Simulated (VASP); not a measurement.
# GaW (Pm-3m) in VASP: further runs

GaW is run at these levels: PBE; tasks: single point.

All numbers are computed with VASP 6.6.1; they aren't measurements. Logs are shortened: lines on timing, memory, paths and dates and some standing lists are left out, and cuts for length are marked.

## Step 1: The cell of the first run

The structure is cubic, space group Pm-3m (No. 221). The conventional cell has a = 3.127 Å, b = 3.127 Å, c = 3.127 Å, α = 90.00°, β = 90.00°, γ = 90.00°. Ga (site symmetry m-3m) has 8 W at 2.71 Å and 6 Ga at 3.13 Å within 3.6 Å. W (site symmetry m-3m) has 8 Ga at 2.71 Å and 6 W at 3.13 Å within 3.6 Å.

The cell was generated, and may not be a known phase.

## Step 2: Single point, PBE

INCAR

```
SYSTEM = GaW
ALGO = Fast
EDIFF = 1E-7
ENCUT = 520
GGA = PE
ISIF = 2
ISMEAR = 0
LASPH = .True.
LCHARG = .True.
LELF = .True.
LREAL = .False.
LVHAR = .True.
LWAVE = .False.
NBANDS = 20
NELM = 60
PREC = Accurate
SIGMA = 0.1
```

KPOINTS

```
k-points
0
Gamma
  18 18 18
  0 0 0
```

POSCAR

```
GaW
1.0
    3.1269427512      0.0000000000      0.0000000000
    0.0000000000      3.1269427512      0.0000000000
    0.0000000000      0.0000000000      3.1269427512
Ga W
1 1
Direct
    0.5000000000      0.5000000000      0.5000000000
    0.0000000000      0.0000000000      0.0000000000
```

Potentials or basis: VASP PAW PBE potentials, release 64 (Ga_d, W_sv).

On the command line:

```console
$ cat potpaw_PBE.64/Ga_d/POTCAR potpaw_PBE.64/W_sv/POTCAR > POTCAR
$ mpirun -np 1 vasp_std > vasp.out
```

OUTCAR:

```text
SYSTEM = GaW
   EDIFF = 1E-7
   ENCUT = 520
   GGA = PE
   ISIF = 2
   ISMEAR = 0
   LASPH = .True.
   LREAL = .False.
   NELM = 60
   PREC = Accurate

 ion  position               nearest neighbor table
   1  0.500  0.500  0.500-   2 2.71   2 2.71   2 2.71   2 2.71   2 2.71   2 2.71   2 2.71   2 2.71

   2  0.000  0.000  0.000-   1 2.71   1 2.71   1 2.71   1 2.71   1 2.71   1 2.71   1 2.71   1 2.71

  LATTYP: Found a simple cubic cell.
 ALAT       =     3.1269427512

  Lattice vectors:

 A1 = (   3.1269427512,   0.0000000000,   0.0000000000)
 A2 = (   0.0000000000,   3.1269427512,   0.0000000000)
 A3 = (   0.0000000000,   0.0000000000,   3.1269427512)

Analysis of symmetry for initial positions (statically):
=====================================================================
 Subroutine PRICEL returns:
 Original cell was already a primitive cell.

 Routine SETGRP: Setting up the symmetry group for a
 simple cubic supercell.

 Subroutine GETGRP returns: Found 48 space group operations
 (whereof 48 operations were pure point group operations)
 out of a pool of 48 trial point group operations.

The static configuration has the point symmetry O_h .

Analysis of symmetry for dynamics (positions and initial velocities):
=====================================================================
 Subroutine PRICEL returns:
 Original cell was already a primitive cell.

 Routine SETGRP: Setting up the symmetry group for a
 simple cubic supercell.

 Subroutine GETGRP returns: Found 48 space group operations
 (whereof 48 operations were pure point group operations)
 out of a pool of 48 trial point group operations.

The dynamic configuration has the point symmetry O_h .

 Subroutine INISYM returns: Found 48 space group operations
 (whereof 48 operations are pure point group operations),
 and found     1 'primitive' translations

----------------------------------------------------------------------------------------

                                     Primitive cell

  volume of cell :      30.5745

  direct lattice vectors                    reciprocal lattice vectors
     3.126942751  0.000000000  0.000000000     0.319801186  0.000000000  0.000000000
     0.000000000  3.126942751  0.000000000     0.000000000  0.319801186  0.000000000
     0.000000000  0.000000000  3.126942751     0.000000000  0.000000000  0.319801186

  length of vectors
     3.126942751  3.126942751  3.126942751     0.319801186  0.319801186  0.319801186

  position of ions in fractional coordinates (direct lattice)
     0.500000000  0.500000000  0.500000000
     0.000000000  0.000000000  0.000000000

  ion indices of the primitive-cell ions
   primitive index   ion index
                 1           1
                 2           2

----------------------------------------------------------------------------------------

 KPOINTS: k-points

Automatic generation of k-mesh.
 Grid dimensions read from file:
 generate k-points for:   18   18   18

 Generating k-lattice:

  Cartesian coordinates                     Fractional coordinates (reciprocal lattice)
     0.017766733  0.000000000  0.000000000     0.055555556  0.000000000  0.000000000
     0.000000000  0.017766733  0.000000000     0.000000000  0.055555556  0.000000000
     0.000000000  0.000000000  0.017766733     0.000000000  0.000000000  0.055555556

  Length of vectors
     0.017766733  0.017766733  0.017766733

  Shift w.r.t. Gamma in fractional coordinates (k-lattice)
     0.000000000  0.000000000  0.000000000

 Subroutine IBZKPT returns following result:
 ===========================================

 Found    220 irreducible k-points:

 Following reciprocal coordinates:
            Coordinates               Weight
  0.000000  0.000000  0.000000      1.000000
  0.055556  0.000000  0.000000      6.000000
  0.111111  0.000000  0.000000      6.000000
  0.166667  0.000000  0.000000      6.000000
  0.222222  0.000000  0.000000      6.000000
  0.277778  0.000000  0.000000      6.000000
[... 16 lines left out ...]
  0.277778  0.111111  0.000000     24.000000
  0.333333  0.111111  0.000000     24.000000
 [... further k-points ...]
   k-points           NKPTS =    220   k-points in BZ     NKDIM =    220   number of bands    NBANDS=     20
   number of dos      NEDOS =    301   number of ions     NIONS =      2
   total plane-waves  NPLWV =  13824
   dimension x,y,z NGX =    24 NGY =   24 NGZ =   24
   dimension x,y,z NGXF=    48 NGYF=   48 NGZF=   48
   ions per type =               1   1
   NGX,Y,Z   is equivalent  to a cutoff of  12.76, 12.76, 12.76 a.u.
   NGXF,Y,Z  is equivalent  to a cutoff of  25.52, 25.52, 25.52 a.u.
 SYSTEM =  GaW
   PREC   = accura    normal or accurate (medium, high low for compatibility)
   ISTART =      0    job   : 0-new  1-cont  2-samecut
   ICHARG =      2    charge: 1-file 2-atom 10-const
   ISPIN  =      1    spin polarized calculation?
   LNONCOLLINEAR =      F non collinear calculations
   LSORBIT =      F    spin-orbit coupling
   LASPH  =      T    aspherical Exc in radial PAW
   ENCUT  =  520.0 eV  38.22 Ry    6.18 a.u.   5.81  5.81  5.81*2*pi/ulx,y,z
   NELM   =     60;   NELMIN=  2; NELMDL= -5     # of ELM steps
   EDIFF  = 0.1E-06   stopping-criterion for ELM
   LREAL  =      F    real-space projection
   EDIFFG = 0.1E-05   stopping-criterion for IOM
   NSW    =      0    number of steps for IOM
   IBRION =     -1    ionic relax: 0-MD 1-quasi-New 2-CG
   NFREE  =      0    steps in history (QN), initial steepest desc. (CG)
   ISIF   =      2    stress and relaxation
   ISYM   =      2    0-nonsym 1-usesym 2-fastsym
   POTIM  = 0.5000    time-step for ionic-motion
   TEBEG  =    0.0;   TEEND  =   0.0 temperature during run
   PSTRESS=    0.0 pullay stress
   NELECT =      27.0000    total number of electrons
   NUPDOWN=      -1.0000    fix difference up-down
   EMIN   =  10.00;   EMAX   =-10.00  energy-range for DOS
   EFERMI =   0.00;   METHOD = LEGACY
   ISMEAR =     0;   SIGMA  =   0.10  broadening in eV -4-tet -1-fermi 0-gaus
   EFERMI_NEDOS =   21; number of points for ismear=-14 and -15
   IALGO  =     68    algorithm
   IMIX   =      4    mixing-type and parameters
     AMIX     =   0.40;   BMIX     =  1.00
     AMIX_MAG =   1.60;   BMIX_MAG =  1.00
  volume/ion in A,a.u.               =      15.29       103.16
  Fermi-wavevector in a.u.,A,eV,Ry     =   1.570638  2.968076 33.564271  2.466904
  Thomas-Fermi vector in A             =   2.672342
   LORBIT       =      0    0 simple, 1 ext, 2 COOP (PROOUT), +10 PAW based schemes
   GGA     = PE    functional components
   LHFCALC =     F    Hartree Fock is set to
   AEXX    =    0.0000 exact exchange contribution
   IVDW    =     0    specifies the selected vdW correction
   LEPSILON=     F    determine dielectric tensor
   LRPA    =     F    only Hartree local field effects (RPA)
 non-spin polarized calculation
 RMM-DIIS sequential band-by-band and
 Gauss-broadening in eV      SIGMA  =   0.10
  energy-cutoff  :      520.00
  volume of cell :       30.57
 maximum number of plane-waves:       844
 NGX is ok and might be reduce to    24

 number of electron      26.9999991 magnetization

 Free energy of the ion-electron system (eV)
  ---------------------------------------------------
  ext. energy  EPLUGINS =         0.00000000
  ---------------------------------------------------
  free energy    TOTEN  =       -14.92393945 eV

  energy without entropy =      -14.91657369  energy(sigma->0) =      -14.92025657

 E-fermi :   9.4895     XC(G=0): -13.0299

 val. band max:        9.4863999705   @ k =   0.2778   0.2778   0.2222
 cond. band min:       9.4905433186   @ k =   0.4444   0.3889   0.3889
 fundamental gap:      0.0041433480
 Fermi energy:         9.4894976873

 k-point     1 :       0.0000    0.0000    0.0000
  band No.  band energies     occupation
      1     -64.4101      2.00000
      2     -28.5176      2.00000
      3     -28.5176      2.00000
      4     -28.5176      2.00000
      5      -5.2683      2.00000
      6      -5.2683      2.00000
[... 12 lines left out ...]
     19      19.0407      0.00000
     20      22.8753      0.00000

 k-point     2 :       0.0556    0.0000    0.0000
  band No.  band energies     occupation
      1     -64.4098      2.00000
      2     -28.5258      2.00000
      3     -28.5169      2.00000
      4     -28.5169      2.00000
      5      -5.2670      2.00000
      6      -5.2625      2.00000
[... 12 lines left out ...]
     19      19.3140      0.00000
     20      22.5492      0.00000

 k-point     3 :       0.1111    0.0000    0.0000
  band No.  band energies     occupation
      1     -64.4089      2.00000
      2     -28.5493      2.00000
      3     -28.5150      2.00000
      4     -28.5150      2.00000
      5      -5.2631      2.00000
      6      -5.2457      2.00000
[... 12 lines left out ...]
     19      19.8864      0.00000
     20      21.7662      0.00000

 k-point     4 :       0.1667    0.0000    0.0000
  band No.  band energies     occupation
      1     -64.4075      2.00000
      2     -28.5851      2.00000
      3     -28.5120      2.00000
      4     -28.5120      2.00000
      5      -5.2571      2.00000
      6      -5.2200      2.00000
[... 12 lines left out ...]
     19      20.3836      0.00000
     20      20.9002      0.00000

 k-point     5 :       0.2222    0.0000    0.0000
  band No.  band energies     occupation
      1     -64.4058      2.00000
      2     -28.6287      2.00000
      3     -28.5083      2.00000
      4     -28.5083      2.00000
      5      -5.2498      2.00000
      6      -5.1888      2.00000
[... 12 lines left out ...]
     19      20.0667      0.00000
     20      20.6786      0.00000
[... 353 lines left out ...]
      6      -5.2086      2.00000
[... 12 lines left out ...]
     19      20.6760      0.00000
     20      22.0433      0.00000

 k-point    22 :       0.2222    0.1111    0.0000
  band No.  band energies     occupation
      1     -64.4046      2.00000
      2     -28.6255      2.00000
      3     -28.5393      2.00000
      4     -28.5056      2.00000
      5      -5.2352      2.00000
      6      -5.1784      2.00000
[... 12 lines left out ...]
     19      20.1933      0.00000
     20      22.1062      0.00000

 k-point    23 :       0.2778    0.1111    0.0000
  band No.  band energies     occupation
      1     -64.4028      2.00000
      2     -28.6713      2.00000
      3     -28.5351      2.00000
      4     -28.5017      2.00000
      5      -5.2280      2.00000
      6      -5.1461      2.00000
[... 12 lines left out ...]
     19      19.5992      0.00000
     20      22.2434      0.00000

 k-point    24 :       0.3333    0.1111    0.0000
  band No.  band energies     occupation
      1     -64.4010      2.00000
      2     -28.7140      2.00000
      3     -28.5311      2.00000
      4     -28.4980      2.00000
      5      -5.2214      2.00000
      6      -5.1357      2.00000
[... 12 lines left out ...]
     19      19.0752      0.00000
     20      22.5224      0.00000

 [... further k-points ...]

------------------------ aborting loop because EDIFF is reached ----------------------------------------

  FORCE on cell =-STRESS in cart. coord.  units (eV):
  Direction    XX          YY          ZZ          XY          YZ          ZX
  --------------------------------------------------------------------------------------
  -------------------------------------------------------------------------------------
  Total        0.0877697      0.0877697      0.0877697     -0.0000000      0.0000000      0.0000000
  in kB        4.5993366      4.5993366      4.5993366     -0.0000000      0.0000000      0.0000000
  external PRESSURE =       4.5993366 kB  Pullay stress =       0.0000000 kB

 VOLUME and BASIS-vectors are now :
 -----------------------------------------------------------------------------
  energy-cutoff  :      520.00
  volume of cell :       30.57
      direct lattice vectors                 reciprocal lattice vectors
     3.126942751  0.000000000  0.000000000     0.319801186  0.000000000  0.000000000
     0.000000000  3.126942751  0.000000000     0.000000000  0.319801186  0.000000000
     0.000000000  0.000000000  3.126942751     0.000000000  0.000000000  0.319801186

 POSITION                                       TOTAL-FORCE (eV/Angst)
 -----------------------------------------------------------------------------------
      1.56347      1.56347      1.56347         0.000000      0.000000      0.000000
      0.00000      0.00000      0.00000         0.000000      0.000000      0.000000
 -----------------------------------------------------------------------------------
    total drift:                                0.000000      0.000000     -0.000000

  FREE ENERGIE OF THE ION-ELECTRON SYSTEM (eV)
  ---------------------------------------------------
  free  energy   TOTEN  =       -14.9239394542 eV

  energy  without entropy=      -14.9165736856  energy(sigma->0) =      -14.92025657
```

Wall time 62 s (1 thread of AMD EPYC 9R45 (Zen 5), shared host); peak memory 0.22 GiB.

Results:

- Free energy: -14.9239 eV
- Pressure: 0.5 GPa
- Band gap on the k mesh: zero (an odd number of electrons rules out a gap without spin polarisation)

Caveat: spin-orbit coupling is left out, which moves the levels of the heavy elements.

## Step 3: Single point, PBE

INCAR

```
SYSTEM = GaW
ALGO = Normal
EDIFF = 1E-6
ENCUT = 520
GGA = PE
ISIF = 2
ISMEAR = 0
LASPH = .True.
LCHARG = .False.
LREAL = .False.
LWAVE = .False.
NBANDS = 35
NELM = 80
PREC = Accurate
SIGMA = 0.2
```

KPOINTS

```
k-points
0
Gamma
  8 8 4
  0 0 0
```

POSCAR

```
GaW
1.0
    0.0000000000      3.1269427512      0.0000000000
    0.0000000000      0.0000000000      3.1269427512
    6.2538855023      0.0000000000      0.0000000000
Ga W
2 2
Direct
    0.5000000000      0.5000000000      0.2500000000
    0.5000000000      0.5000000000      0.7500000000
    1.0000000000      0.0000000000      0.5000000000
    1.0000000000      0.0000000000      1.0000000000
```

Potentials or basis: VASP PAW PBE potentials, release 64 (Ga_d, W_sv).

On the command line:

```console
$ cat potpaw_PBE.64/Ga_d/POTCAR potpaw_PBE.64/W_sv/POTCAR > POTCAR
$ mpirun -np 1 vasp_std > vasp.out
```

Run time: 34 s. Hardware: 1 thread of AMD EPYC 9R45 (Zen 5), shared host; peak memory 0.19 GiB.

It converged, with:

| Property | Result |
| --- | --- |
| Free energy | -29.9194 eV |
| Pressure | 0.2 GPa |
| Band gap on the k mesh | zero (bands 27 and 28 overlap by 2.47 eV) |

Levels at points of the mesh, in eV from the Fermi level:
| k point | band 23 | band 24 | band 25 | band 26 | band 27 | band 28 | band 29 | band 30 | band 31 | band 32 |
| --- | --- | --- | --- | --- | --- | --- | --- | --- | --- | --- |
| (0.00, 0.00, 0.00) | -2.85 | -2.30 | -1.11 | -1.11 | 1.91 | 1.91 | 1.91 | 2.04 | 3.71 | 4.21 |
| (0.50, 0.00, 0.00) | -2.30 | -2.30 | -2.30 | -1.11 | -1.11 | 0.27 | 0.27 | 2.04 | 3.60 | 3.71 |
| (0.50, 0.50, 0.00) | -2.77 | -2.30 | -2.30 | -1.73 | 0.27 | 0.27 | 3.60 | 3.75 | 3.75 | 4.49 |
| (0.00, 0.00, 0.50) | -2.59 | -2.59 | -0.07 | -0.07 | -0.07 | -0.07 | 1.98 | 1.98 | 2.32 | 2.32 |
| (0.50, 0.00, 0.50) | -1.77 | -1.77 | -1.63 | -1.63 | -0.50 | -0.50 | 1.04 | 1.04 | 3.67 | 3.67 |
| (0.50, 0.50, 0.50) | -3.93 | -3.93 | -0.78 | -0.78 | 1.53 | 1.53 | 2.49 | 2.49 | 2.49 | 2.49 |

Caveat: spin-orbit coupling is left out, which moves the levels of the heavy elements.

The gap in the log of VASP goes by the Fermi energy; the results here count the filled bands.